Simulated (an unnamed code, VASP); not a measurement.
# Ta2SiOF2 in VASP and in the unnamed code

```
CELL_PARAMETERS angstrom
4.04621 0.00000 0.00000
0.00000 4.04621 0.00000
0.00000 0.00000 5.99089
ATOMIC_POSITIONS crystal
Ta 0.50000 0.00000 0.01080
Ta 0.00000 0.50000 0.01080
Si 0.00000 0.00000 0.26979
O 0.50000 0.50000 0.88047
F 0.00000 0.00000 0.54702
F 0.50000 0.50000 0.27972
```

Change from the starting cell: species swapped into the LaGdCl2O2 type (P4mm, No. 99).

Alike in both runs: functional PBE; k mesh 6 × 6 × 4; occupations gaussian, width 0.1 eV; no spin polarisation.

The unnamed code relaxed the structure, and its values are those at the end. VASP's run is a single point on that final structure, the one shown.

|  | VASP | unnamed code |
| --- | --- | --- |
| version | VASP 6.6.1 | unnamed code |
| potentials or method | VASP PAW PBE potentials, release 64 (Ta_pv, Si, O, F) | scalar-relativistic, plane waves, PAW |
| plane-wave cutoff (eV) | 520 | 420 |
| valence electrons in the cell | 46 | 50 |

```csv
,VASP,unnamed code,unnamed code less VASP
gap on the k mesh at the Fermi level (eV),none,none,-
pressure (GPa),0.4,0.2,-0.16
rms of the force components (eV/Å),0.047,0.007,-0.0400
```

A gap of «none» marks a metal or a gap that the smearing closes. With one functional, cell and mesh, what is left measures potentials, basis and numerics. VASP's potentials hold 46 valence electrons a cell and the unnamed code's 50, so a difference there can come from the potentials and not from the codes.

Spin-orbit coupling is off throughout.

How long it took:

|  | VASP | unnamed code |
| --- | --- | --- |
| wall time | not given | 260 s |
| run on | 1 core | 1 thread |
| processor | virtual AMD Turin | AMD EPYC (Zen 3) |
| launch command | `mpirun -np 1 vasp_std > vasp.out` | `dft run input.yaml --threads 1 --pin off --max-ram 2560MiB --backend cpu --events-out ev --progress --plain --runs-dir out` |

Each time is that of a single run on a shared host, so it is rough. The unnamed code's time covers its whole relaxation, of 19 steps. The unnamed code was a development build. These times show the scale of the cost.
